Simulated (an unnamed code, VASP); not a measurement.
One calculation of Ge, two programs

```
Ge
1.0
     5.00564    2.89000    1.99087
    -5.00564    2.89000    1.99087
     0.00000   -5.78001    1.99087
Ge
8
Direct
  0.71420 0.71420 0.71420
  0.28580 0.28580 0.28580
  0.02699 0.72289 0.52998
  0.52998 0.02699 0.72289
  0.72289 0.52998 0.02699
  0.97301 0.27711 0.47002
  0.47002 0.97301 0.27711
  0.27711 0.47002 0.97301
```

Alike in both runs: functional PBE; k mesh 6 × 6 × 6; occupations gaussian, width 0.1 eV; no spin polarisation.

The unnamed code relaxed the structure, and its values are those at the end. VASP's run is a single point on that final structure, the one shown.

```csv
,VASP,unnamed code
version,VASP 6.6.1,unnamed code
potentials or method,"VASP PAW PBE potentials, release 64 (Ge_d)","scalar-relativistic, plane waves, PAW"
plane-wave cutoff (eV),520,420
valence electrons in the cell,112,112
```

|  | VASP | unnamed code | unnamed code less VASP |
| --- | --- | --- | --- |
| gap on the k mesh at the Fermi level (eV) | none | none | - |
| pressure (GPa) | 0.0 | 0.0 | +0.03 |

A gap of «none» marks a metal or a gap that the smearing closes. The functional is the same, so the differences come from potentials, cutoffs and numerics.

Run times:

- unnamed code: 46 s of wall time on 2 threads of an AMD EPYC 7R43 (Zen 3), started by `dft run input.yaml --threads 2 --pin off --max-ram 5120MiB --backend cpu --events-out ev --progress --plain --runs-dir out`.

Each time is that of a single run on a host shared with other jobs, which can slow it. The unnamed code's time covers its whole relaxation, of 4 steps. The unnamed code was a development build. These times show the scale of the cost.
